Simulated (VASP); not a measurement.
# Ge2Sb2Te5 (P-3m1) in VASP: further runs, part 2 of 2

VASP 6.6.1.

### 3 Single point, PBE (the distance across one plane changed)

The input, INCAR:

```
SYSTEM = Ge2Sb2Te5
PREC = Accurate
ENCUT = 520
EDIFF = 1E-6
ISMEAR = 0
SIGMA = 0.15
LREAL = .False.
LASPH = .True.
NELM = 80
ALGO = Normal
ISIF = 2
LWAVE = .False.
LCHARG = .False.
GGA = PE
NBANDS = 44
```

The input, KPOINTS:

```
Automatic mesh
0
Gamma
  11 11 3
  0 0 0
```

The input, POSCAR:

```
Ge2Sb2Te5
1.0
   -4.2638280272      0.0000000000      0.0000000000
   -2.1319140136     -3.6925833890      0.0000000000
    0.0000000000      0.0000000000     20.0657398959
Ge Sb Te
2 2 5
Direct
    0.0000000000      0.0000000000      0.7491465654
    1.0000000000      1.0000000000      0.1511810572
    0.3333333333      0.3333333333      0.5512352535
    0.6666666667      0.6666666667      0.3490923691
    1.0000000000      1.0000000000      0.4501638113
    0.3333333333      0.3333333333      0.2620585513
    0.6666666667      0.6666666667      0.6382690712
    0.3333333333      0.3333333333      0.8196618809
    0.6666666667      0.6666666667      0.0806657417
```

Potentials or basis: VASP PAW PBE potentials, release 64 (Ge_d, Sb, Te).

The run is started by

```bash
> cat potpaw_PBE.64/Ge_d/POTCAR potpaw_PBE.64/Sb/POTCAR potpaw_PBE.64/Te/POTCAR > POTCAR
> mpirun -np 1 vasp_std > vasp.out
```

OUTCAR:

```text
SYSTEM = Ge2Sb2Te5
   PREC = Accurate
   ENCUT = 520
   EDIFF = 1E-6
   ISMEAR = 0
   LREAL = .False.
   LASPH = .True.
   NELM = 80
   ISIF = 2
   GGA = PE

 ion  position               nearest neighbor table
   1  0.000  0.000  0.749-   8 2.84   8 2.84   8 2.84
   2  0.000  0.000  0.151-   9 2.84   9 2.84   9 2.84
   3  0.333  0.333  0.551-   7 3.02   7 3.02   7 3.02   5 3.19   5 3.19   5 3.19
   4  0.667  0.667  0.349-   6 3.02   6 3.02   6 3.02   5 3.19   5 3.19   5 3.19
   5  0.000  0.000  0.450-   3 3.19   4 3.19   4 3.19   3 3.19   3 3.19   4 3.19
   6  0.333  0.333  0.262-   4 3.02   4 3.02   4 3.02
   7  0.667  0.667  0.638-   3 3.02   3 3.02   3 3.02
   8  0.333  0.333  0.820-   1 2.84   1 2.84   1 2.84
   9  0.667  0.667  0.081-   2 2.84   2 2.84   2 2.84

  LATTYP: Found a hexagonal cell.
 ALAT       =     4.2638280273
 C/A-ratio  =     4.7060387444

  Lattice vectors:

 A1 = (   2.1319140136,   3.6925833890,   0.0000000000)
 A2 = (  -4.2638280272,   0.0000000000,   0.0000000000)
 A3 = (   0.0000000000,   0.0000000000,  20.0657398959)

Analysis of symmetry for initial positions (statically):
=====================================================================
 Subroutine PRICEL returns:
 Original cell was already a primitive cell.

 Routine SETGRP: Setting up the symmetry group for a
 hexagonal supercell.

 Subroutine GETGRP returns: Found 12 space group operations
 (whereof  6 operations were pure point group operations)
 out of a pool of 24 trial point group operations.

The static configuration has the point symmetry C_3v.
 The point group associated with its full space group is D_3d.

Analysis of symmetry for dynamics (positions and initial velocities):
=====================================================================
 Subroutine PRICEL returns:
 Original cell was already a primitive cell.

 Routine SETGRP: Setting up the symmetry group for a
 hexagonal supercell.

 Subroutine GETGRP returns: Found 12 space group operations
 (whereof  6 operations were pure point group operations)
 out of a pool of 24 trial point group operations.

The dynamic configuration has the point symmetry C_3v.
 The point group associated with its full space group is D_3d.

 Subroutine INISYM returns: Found 12 space group operations
 (whereof  6 operations are pure point group operations),
 and found     1 'primitive' translations

----------------------------------------------------------------------------------------

                                     Primitive cell

  volume of cell :     315.9259

  direct lattice vectors                    reciprocal lattice vectors
    -4.263828027  0.000000000  0.000000000    -0.234531035  0.135406556  0.000000000
    -2.131914014 -3.692583389  0.000000000     0.000000000 -0.270813112  0.000000000
     0.000000000  0.000000000 20.065739896     0.000000000  0.000000000  0.049836189

  length of vectors
     4.263828027  4.263828027 20.065739896     0.270813112  0.270813112  0.049836189

  position of ions in fractional coordinates (direct lattice)
     0.000000000  0.000000000  0.749146565
     0.000000000  0.000000000  0.151181057
     0.333333333  0.333333333  0.551235254
[... 51 lines left out ...]
  0.363636 -0.000000  0.000000      6.000000
  0.454545 -0.000000  0.000000      6.000000
[... 16 lines left out ...]
  0.272727  0.272727  0.333333      6.000000
  0.363636 -0.000000  0.333333      6.000000
 [... further k-points ...]
   k-points           NKPTS =     42   k-points in BZ     NKDIM =     42   number of bands    NBANDS=     44
   number of dos      NEDOS =    301   number of ions     NIONS =      9
   total plane-waves  NPLWV = 153600
   dimension x,y,z NGX =    32 NGY =   32 NGZ =  150
   dimension x,y,z NGXF=    64 NGYF=   64 NGZF=  300
   ions per type =               2   2   5
   NGX,Y,Z   is equivalent  to a cutoff of  12.48, 12.48, 12.43 a.u.
   NGXF,Y,Z  is equivalent  to a cutoff of  24.95, 24.95, 24.86 a.u.
 SYSTEM =  Ge2Sb2Te5
   PREC   = accura    normal or accurate (medium, high low for compatibility)
   ISTART =      0    job   : 0-new  1-cont  2-samecut
   ICHARG =      2    charge: 1-file 2-atom 10-const
   ISPIN  =      1    spin polarized calculation?
   LNONCOLLINEAR =      F non collinear calculations
   LSORBIT =      F    spin-orbit coupling
   LASPH  =      T    aspherical Exc in radial PAW
   ENCUT  =  520.0 eV  38.22 Ry    6.18 a.u.   7.93  7.93 37.31*2*pi/ulx,y,z
   NELM   =     80;   NELMIN=  2; NELMDL= -5     # of ELM steps
   EDIFF  = 0.1E-05   stopping-criterion for ELM
   LREAL  =      F    real-space projection
   EDIFFG = 0.1E-04   stopping-criterion for IOM
   NSW    =      0    number of steps for IOM
   IBRION =     -1    ionic relax: 0-MD 1-quasi-New 2-CG
   NFREE  =      0    steps in history (QN), initial steepest desc. (CG)
   ISIF   =      2    stress and relaxation
   ISYM   =      2    0-nonsym 1-usesym 2-fastsym
   POTIM  = 0.5000    time-step for ionic-motion
   TEBEG  =    0.0;   TEEND  =   0.0 temperature during run
   PSTRESS=    0.0 pullay stress
   NELECT =      68.0000    total number of electrons
   NUPDOWN=      -1.0000    fix difference up-down
   EMIN   =  10.00;   EMAX   =-10.00  energy-range for DOS
   EFERMI =   0.00;   METHOD = LEGACY
   ISMEAR =     0;   SIGMA  =   0.15  broadening in eV -4-tet -1-fermi 0-gaus
   EFERMI_NEDOS =   21; number of points for ismear=-14 and -15
   IALGO  =     38    algorithm
   IMIX   =      4    mixing-type and parameters
     AMIX     =   0.40;   BMIX     =  1.00
     AMIX_MAG =   1.60;   BMIX_MAG =  1.00
  volume/ion in A,a.u.               =      35.10       236.89
  Fermi-wavevector in a.u.,A,eV,Ry     =   0.981106  1.854022 13.096555  0.962570
  Thomas-Fermi vector in A             =   2.112088
   LORBIT       =      0    0 simple, 1 ext, 2 COOP (PROOUT), +10 PAW based schemes
   GGA     = PE    functional components
   LHFCALC =     F    Hartree Fock is set to
   AEXX    =    0.0000 exact exchange contribution
   IVDW    =     0    specifies the selected vdW correction
   LEPSILON=     F    determine dielectric tensor
   LRPA    =     F    only Hartree local field effects (RPA)
 non-spin polarized calculation
 Gauss-broadening in eV      SIGMA  =   0.15
  energy-cutoff  :      520.00
  volume of cell :      315.93
 maximum number of plane-waves:      8546
   NGX = 15   NGY = 15   NGZ = 75

 number of electron      68.0000031 magnetization

 Free energy of the ion-electron system (eV)
  ---------------------------------------------------
  ext. energy  EPLUGINS =         0.00000000
  ---------------------------------------------------
  free energy    TOTEN  =       -33.82982908 eV

  energy without entropy =      -33.82636969  energy(sigma->0) =      -33.82809938

 E-fermi :   4.7093     XC(G=0):  -8.5283

 val. band max:        4.5670357127   @ k =   0.1818   0.0909   0.0000
 cond. band min:       4.7164843164   @ k =   0.0000   0.0000   0.0000
 fundamental gap:      0.1494486037
 Fermi energy:         4.7093248295

 k-point     1 :       0.0000    0.0000    0.0000
  band No.  band energies     occupation
      1     -19.9962      2.00000
      2     -19.9962      2.00000
      3     -19.9962      2.00000
      4     -19.9962      2.00000
      5     -19.9832      2.00000
      6     -19.9832      2.00000
[... 1117 lines left out ...]
     43       7.8021      0.00000
     44       8.0801      0.00000

 [... further k-points ...]

------------------------ aborting loop because EDIFF is reached ----------------------------------------

  FORCE on cell =-STRESS in cart. coord.  units (eV):
  Direction    XX          YY          ZZ          XY          YZ          ZX
  --------------------------------------------------------------------------------------
  -------------------------------------------------------------------------------------
  Total       -0.4551774     -0.4551774      0.1287555      0.0000000      0.0000000      0.0000000
  in kB       -2.3083734     -2.3083734      0.6529670      0.0000000      0.0000000      0.0000000
  external PRESSURE =      -1.3212599 kB  Pullay stress =       0.0000000 kB

 VOLUME and BASIS-vectors are now :
 -----------------------------------------------------------------------------
  energy-cutoff  :      520.00
  volume of cell :      315.93
      direct lattice vectors                 reciprocal lattice vectors
    -4.263828027  0.000000000  0.000000000    -0.234531035  0.135406556  0.000000000
    -2.131914014 -3.692583389  0.000000000     0.000000000 -0.270813112  0.000000000
     0.000000000  0.000000000 20.065739896     0.000000000  0.000000000  0.049836189

 POSITION                                       TOTAL-FORCE (eV/Angst)
 -----------------------------------------------------------------------------------
      0.00000      0.00000     15.03218        -0.000000      0.000000      0.013247
      0.00000      0.00000      3.03356         0.000000     -0.000000     -0.013247
     -2.13191     -1.23086     11.06094        -0.000000     -0.000000     -0.019301
     -4.26383     -2.46172      7.00480         0.000000     -0.000000      0.019301
      0.00000      0.00000      9.03287         0.000000     -0.000000      0.000000
     -2.13191     -1.23086      5.25840         0.000000      0.000000     -0.024829
     -4.26383     -2.46172     12.80734        -0.000000     -0.000000      0.024829
     -2.13191     -1.23086     16.44712         0.000000     -0.000000     -0.000413
     -4.26383     -2.46172      1.61862        -0.000000     -0.000000      0.000413
 -----------------------------------------------------------------------------------
    total drift:                               -0.000000     -0.000000     -0.000023

  FREE ENERGIE OF THE ION-ELECTRON SYSTEM (eV)
  ---------------------------------------------------
  free  energy   TOTEN  =       -33.8298290754 eV

  energy  without entropy=      -33.8263696935  energy(sigma->0) =      -33.82809938
```

It took 14 min on 1 thread of Intel Xeon (Emerald Rapids), shared host; peak memory 0.76 GiB.

What came out:

```
Free energy            : -33.8298 eV
Pressure               : -0.1 GPa
Largest force          : 0.025 eV/Å
Band gap on the k mesh : 0.15 eV (least direct gap 0.39 eV)
```

Forces in eV/Å, atoms in the order of the input:
```
Ge   0.000  0.000  0.013
Ge   0.000  0.000 -0.013
Sb   0.000  0.000 -0.019
Sb   0.000  0.000  0.019
Te   0.000  0.000  0.000
Te   0.000  0.000 -0.025
Te   0.000  0.000  0.025
Te   0.000  0.000  0.000
Te   0.000  0.000  0.000
```

Stress tensor (GPa, compression positive):
```
-0.23  0.00  0.00
 0.00 -0.23  0.00
 0.00  0.00  0.07
```

Levels at points of the mesh, in eV from the valence-band top:
| k point | band 31 | band 32 | band 33 | band 34 | band 35 | band 36 | band 37 | band 38 |
| --- | --- | --- | --- | --- | --- | --- | --- | --- |
| (0.00, 0.00, 0.00) | -1.12 | -0.94 | -0.61 | -0.29 | 0.15 | 0.41 | 0.41 | 1.29 |

Caveat: the cell differs from its parent crystal (the distance across one plane changed); spin-orbit coupling is left out, which moves the levels of the heavy elements; this functional lacks dispersion, which binds layers or chains, so the pressure and a relaxed spacing across them are unreliable.
